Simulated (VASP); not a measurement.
Here is a VASP 6.6.1 calculation.

The input INCAR:

```
SYSTEM = GaSb
PREC = Accurate
ENCUT = 520
EDIFF = 1E-7
ISMEAR = 0
SIGMA = 0.15
LREAL = .FALSE.
LASPH = .TRUE.
NELM = 80
ALGO = Normal
ISIF = 2
LWAVE = .FALSE.
LCHARG = .FALSE.
GGA = PE
NBANDS = 16
```

KPOINTS

```
Automatic mesh
0
G
  14 14 14
  0 0 0
```

Contents of POSCAR:

```
GaSb
1.0
    0.0000000000      2.9672300000      3.0590000000
    3.0590000000      0.0000000000      3.0590000000
    3.0590000000      2.9672300000      0.0000000000
Ga Sb
1 1
Direct
    0.0000000000      0.0000000000      0.0000000000
    0.7500000000      0.7500000000      0.7500000000
```

Potentials or basis: VASP PAW PBE potentials, release 64 (Ga_d, Sb).

Command:

```bash
$ cat potpaw_PBE.64/Ga_d/POTCAR potpaw_PBE.64/Sb/POTCAR > POTCAR
$ mpirun -np 1 vasp_std > vasp.out
```

(1) Estimate the pressure.

(2) What does it give for the band gap on the k mesh?

Answers

(1) 4.2 GPa.

(2) 0.13 eV.

Caveat: the cell differs from its parent crystal (strain -0.0300 x Voigt [0, 1, 0, 0, 0, 0]); the cell stands under pressure; semilocal functionals underestimate gaps, and a narrow one can read as zero; spin-orbit coupling is left out, which moves the levels of the heavy elements.

Timing: the PBE single point behind this (2 atoms in its input) needed 1.7 min on one MPI rank of Intel Xeon Platinum 8488C (Sapphire Rapids). The host was shared with other jobs.
